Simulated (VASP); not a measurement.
The system is In3GaAsP3.

```
CELL_PARAMETERS angstrom
11.64701 0.00000 0.00000
0.00000 11.64701 0.00000
0.00000 0.00000 11.64701
ATOMIC_POSITIONS crystal
In 0.99916 0.00267 0.99859
In 0.99933 0.49813 0.00019
In 0.99895 0.49960 0.50051
In 0.50129 0.00092 0.99943
In 0.49626 0.50147 0.99913
In 0.25027 0.74832 0.99994
In 0.24871 0.75350 0.50059
In 0.75146 0.24945 0.00217
In 0.75089 0.24871 0.50106
In 0.75120 0.75188 0.99767
In 0.75112 0.74711 0.50033
In 0.24830 0.99694 0.75073
In 0.25165 0.50132 0.25113
In 0.25032 0.49798 0.74780
In 0.74687 0.99915 0.24874
In 0.74892 0.99762 0.74942
In 0.74692 0.50152 0.24992
In 0.74728 0.50141 0.74946
In 0.99994 0.24913 0.24781
In 0.00068 0.74805 0.25155
In 0.00119 0.74806 0.74774
In 0.50013 0.24688 0.24956
In 0.50043 0.24976 0.75312
In 0.50123 0.75091 0.24529
Ga 0.00035 0.00346 0.49836
Ga 0.49877 0.99886 0.50207
Ga 0.49981 0.49881 0.49978
Ga 0.24679 0.24977 0.00103
Ga 0.24906 0.24890 0.49884
Ga 0.24939 0.99590 0.25378
Ga 0.00236 0.25010 0.75178
Ga 0.50527 0.75352 0.74934
P 0.12386 0.12777 0.12541
P 0.12392 0.12846 0.62638
P 0.12600 0.62319 0.12961
P 0.12387 0.62750 0.62667
P 0.62263 0.12341 0.12372
P 0.62496 0.62117 0.12405
P 0.62640 0.62607 0.62480
P 0.37550 0.37228 0.62599
P 0.37579 0.87455 0.62486
P 0.87529 0.37603 0.12749
P 0.87564 0.87820 0.12782
P 0.37520 0.12523 0.37230
P 0.37498 0.12620 0.87463
P 0.37549 0.62499 0.37453
P 0.37739 0.62412 0.87281
P 0.87487 0.62442 0.37534
P 0.87291 0.62425 0.87804
P 0.12494 0.37036 0.37520
P 0.12529 0.37607 0.87505
P 0.12629 0.87853 0.37419
P 0.12635 0.87431 0.87645
P 0.62738 0.37706 0.37805
P 0.62524 0.37357 0.87726
P 0.62567 0.87562 0.37660
As 0.62648 0.12482 0.62717
As 0.37505 0.37309 0.12667
As 0.37215 0.87484 0.12490
As 0.87687 0.37604 0.62407
As 0.87657 0.87367 0.62376
As 0.87500 0.12471 0.37604
As 0.87813 0.12396 0.87625
As 0.62461 0.87278 0.87482
```

* Program: VASP 6.6.1
* Task: relaxation of volume and atoms at fixed shape
* Functional: PBEsol
* Potentials or basis: VASP PAW PBE potentials, release 64 (In_d, Ga_d, P, As)
* Cutoff: 600 eV
* k mesh: 1 × 1 × 1, shifted
* Occupations: fermi-dirac, width 0.05 eV
* Spin: no spin polarisation

At the start: pressure 0.7 GPa; volume 24.69 Å³/atom.

Question: Where does the relaxation end?

Answer: Over 16 steps the energy falls by 44.6 meV/atom and the volume is 24.62 Å³/atom (-0.3 %); space group P1 (No. 1, to 0.1 Å) before and after.

Step by step:
| step | energy change (eV) | largest force (eV/Å) | pressure (GPa) | volume (Å³) |
| --- | --- | --- | --- | --- |
| 1 | 0.0000 | 1.5865 | 0.72 | 1579.95 |
| 2 | -1.7078 | 0.8199 | -0.79 | 1605.35 |
| 3 | -1.9658 | 0.7080 | -1.50 | 1620.52 |
| 4 | -2.5082 | 0.5431 | 0.46 | 1569.07 |
| 5 | -2.5099 | 0.5405 | 0.59 | 1565.96 |
| 6 | -2.7391 | 0.2654 | 0.16 | 1573.96 |
| 7 | -2.7668 | 0.3163 | -0.02 | 1577.85 |
| 8 | -2.8228 | 0.1303 | -0.08 | 1578.46 |
| 9 | -2.8367 | 0.1982 | -0.10 | 1578.95 |
| 10 | -2.8479 | 0.0667 | 0.12 | 1573.90 |
| 11 | -2.8481 | 0.0495 | 0.15 | 1573.21 |
| 12 | -2.8528 | 0.0865 | -0.06 | 1578.24 |
| 13 | -2.8529 | 0.0759 | -0.03 | 1577.50 |
| 14 | -2.8555 | 0.0322 | -0.03 | 1577.37 |
| 15 | -2.8560 | 0.0330 | -0.02 | 1577.28 |
| 16 | -2.8568 | 0.0182 | 0.04 | 1575.92 |

Final structure:
```cif
data_structure
_symmetry_space_group_name_H-M 'P 1'
_symmetry_Int_Tables_number 1
_cell_length_a 11.6371
_cell_length_b 11.6371
_cell_length_c 11.6371
_cell_angle_alpha 90.000
_cell_angle_beta 90.000
_cell_angle_gamma 90.000
_cell_volume 1575.92
loop_
_atom_site_label
_atom_site_type_symbol
_atom_site_fract_x
_atom_site_fract_y
_atom_site_fract_z
_atom_site_occupancy
In1 In 0.00787 0.00044 0.00449 1
In2 In 0.00291 0.49420 0.99854 1
In3 In 0.00545 0.49905 0.49897 1
In4 In 0.49401 0.00573 0.00008 1
In5 In 0.49865 0.50393 0.99537 1
In6 In 0.25067 0.74748 0.99743 1
In7 In 0.25420 0.75466 0.49996 1
In8 In 0.75016 0.25305 0.00210 1
In9 In 0.74725 0.25207 0.50021 1
In10 In 0.75182 0.74761 0.00157 1
In11 In 0.74324 0.74832 0.49964 1
In12 In 0.25102 0.00250 0.74600 1
In13 In 0.25089 0.49846 0.25554 1
In14 In 0.25254 0.49444 0.74631 1
In15 In 0.74624 0.99622 0.25180 1
In16 In 0.75115 0.99935 0.74545 1
In17 In 0.74745 0.49947 0.25340 1
In18 In 0.74431 0.50339 0.75059 1
In19 In 0.00961 0.24963 0.24893 1
In20 In 0.00311 0.75506 0.25339 1
In21 In 0.00327 0.74779 0.75065 1
In22 In 0.49544 0.24547 0.25836 1
In23 In 0.49144 0.25366 0.74874 1
In24 In 0.49944 0.74822 0.25645 1
Ga1 Ga 0.01207 0.00603 0.49975 1
Ga2 Ga 0.49041 0.99563 0.49796 1
Ga3 Ga 0.49535 0.49842 0.50204 1
Ga4 Ga 0.24509 0.24440 0.99751 1
Ga5 Ga 0.25161 0.24610 0.50032 1
Ga6 Ga 0.24748 0.00774 0.25843 1
Ga7 Ga 0.01234 0.24806 0.74773 1
Ga8 Ga 0.49574 0.74696 0.74092 1
P1 P 0.14028 0.12476 0.12691 1
P2 P 0.12570 0.13192 0.61872 1
P3 P 0.12582 0.62341 0.12705 1
P4 P 0.12926 0.62574 0.62401 1
P5 P 0.62448 0.12610 0.12732 1
P6 P 0.62345 0.62504 0.12675 1
P7 P 0.60959 0.62223 0.62307 1
P8 P 0.37275 0.37277 0.60980 1
P9 P 0.38487 0.87599 0.62544 1
P10 P 0.87669 0.37475 0.12969 1
P11 P 0.87555 0.87586 0.12545 1
P12 P 0.36655 0.11757 0.38520 1
P13 P 0.36502 0.13293 0.87858 1
P14 P 0.38019 0.61822 0.38359 1
P15 P 0.37926 0.63070 0.86343 1
P16 P 0.87588 0.62535 0.37601 1
P17 P 0.87660 0.62304 0.87511 1
P18 P 0.13478 0.36658 0.38317 1
P19 P 0.12894 0.36132 0.87400 1
P20 P 0.12857 0.88960 0.37684 1
P21 P 0.12770 0.87526 0.87327 1
P22 P 0.61570 0.38222 0.38303 1
P23 P 0.62246 0.37427 0.87412 1
P24 P 0.61496 0.88136 0.38274 1
As1 As 0.61192 0.11864 0.61751 1
As2 As 0.36770 0.36751 0.11716 1
As3 As 0.36550 0.88173 0.13638 1
As4 As 0.88260 0.37054 0.63394 1
As5 As 0.88621 0.87964 0.61435 1
As6 As 0.88263 0.11990 0.37911 1
As7 As 0.88490 0.13120 0.86947 1
As8 As 0.61623 0.86737 0.86792 1
```

Caveat: the PAW data sets were made with another functional, which shifts forces and pressure a little.

The PBEsol cell relaxation behind this (64 atoms in its input) took 73 min of wall time on one NVIDIA H100 GPU, with one MPI rank of AMD EPYC 7R13 (Zen 3). Command: `mpirun -np 1 vasp_std > vasp.out`. The host and GPU were shared with other jobs, which can slow a run.
